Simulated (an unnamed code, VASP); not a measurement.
# Two plane-wave programs on CsZnSbO3

```
CELL_PARAMETERS angstrom
4.40209 -3.14004 0.01955
4.40209 3.14004 0.01955
-2.19893 0.00000 4.95200
ATOMIC_POSITIONS crystal
Cs 0.31408 0.31408 0.65863
Zn 0.88574 0.88574 0.08660
Sb 0.63612 0.63612 0.33643
O 0.24178 0.71282 0.25966
O 0.71282 0.24178 0.25966
O 0.71323 0.71323 0.73016
```

Alike in both runs: functional PBE; k mesh 6 × 6 × 6; occupations gaussian, width 0.02 eV; no spin polarisation.

The unnamed code relaxed the structure, and its values are those at the end. VASP's run is a single point on that final structure, the one shown.

```csv
,VASP,unnamed code
version,VASP 6.6.1,unnamed code
potentials or method,"VASP PAW PBE potentials, release 64 (Cs_sv, Zn, Sb, O)","scalar-relativistic, plane waves, PAW"
plane-wave cutoff (eV),520,420
valence electrons in the cell,44,54
```

|  | VASP | unnamed code | unnamed code less VASP |
| --- | --- | --- | --- |
| gap on the k mesh at the Fermi level (eV) | 1.89 | 1.93 | +0.031 |
| least direct gap on the mesh (eV) | 1.89 | 1.93 | +0.031 |
| pressure (GPa) | 0.3 | 0.0 | -0.27 |
| rms of the force components (eV/Å) | 0.030 | 0.003 | -0.0270 |

VASP's potentials hold 44 valence electrons a cell and the unnamed code's 54, so a difference there can come from the potentials and not from the codes.

Spin-orbit coupling is off throughout.

Cost of the runs:

|  | unnamed code | VASP |
| --- | --- | --- |
| wall time | 258 s | not given |
| run on | 1 thread | 1 core |
| processor | Arm Neoverse V2 | AMD EPYC 9R45 (Zen 5) |
| launch command | `dft run input.yaml --threads 1 --pin off --max-ram 2560MiB --backend cpu --events-out ev --progress --plain --runs-dir out` | `mpirun -np 1 vasp_std > vasp.out` |

Each time is that of a single run on a host shared with other jobs, which can slow it. The unnamed code's time covers its whole relaxation, of 8 steps. The unnamed code was a development build.
